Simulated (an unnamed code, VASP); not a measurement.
# One calculation of Pb2Cl3, two programs

```
CELL_PARAMETERS angstrom
4.26742 2.46380 4.54731
-4.26742 2.46380 4.54731
0.00000 -4.92760 4.54731
ATOMIC_POSITIONS crystal
Pb 0.87405 0.87405 0.87405
Pb 0.62595 0.62595 0.62595
Pb 0.12595 0.12595 0.12595
Pb 0.37405 0.37405 0.37405
Cl 0.07188 0.42812 0.75000
Cl 0.75000 0.07188 0.42812
Cl 0.42812 0.75000 0.07188
Cl 0.92812 0.57188 0.25000
Cl 0.25000 0.92812 0.57188
Cl 0.57188 0.25000 0.92812
```

Alike in both runs: functional PBE; k mesh 6 × 6 × 6; occupations gaussian, width 0.1 eV; no spin polarisation.

The unnamed code relaxed the structure, and its values are those at the end. VASP's run is a single point on that final structure, the one shown.

|  | VASP | unnamed code |
| --- | --- | --- |
| version | VASP 6.6.1 | unnamed code |
| potentials or method | VASP PAW PBE potentials, release 64 (Pb_d, Cl) | scalar-relativistic, plane waves, PAW |
| plane-wave cutoff (eV) | 520 | 420 |
| valence electrons in the cell | 98 | 98 |

VASP gave:

* gap on the k mesh at the Fermi level (eV): none
* pressure (GPa): -0.1

Q: Which values does the unnamed code return?

A: gap on the k mesh at the Fermi level (eV): none; pressure (GPa): 0.0.

A gap of «none» marks a metal or a gap that the smearing closes.

Neither program's run includes spin-orbit coupling.

Time and hardware:

|  | unnamed code | VASP |
| --- | --- | --- |
| wall time | 167 s | not given |
| run on | 1 thread | 1 core |
| processor | Arm Neoverse V1 | AMD EPYC 9R45 (Zen 5) |
| launch command | `dft run input.yaml --threads 1 --pin off --max-ram 2560MiB --backend cpu --events-out ev --progress --plain --runs-dir out` | `mpirun -np 1 vasp_std > vasp.out` |

Each run was timed once on a shared host, so it is rough. The unnamed code's time covers its whole relaxation, of 4 steps. The unnamed code was a development build. These times show the scale of the cost.
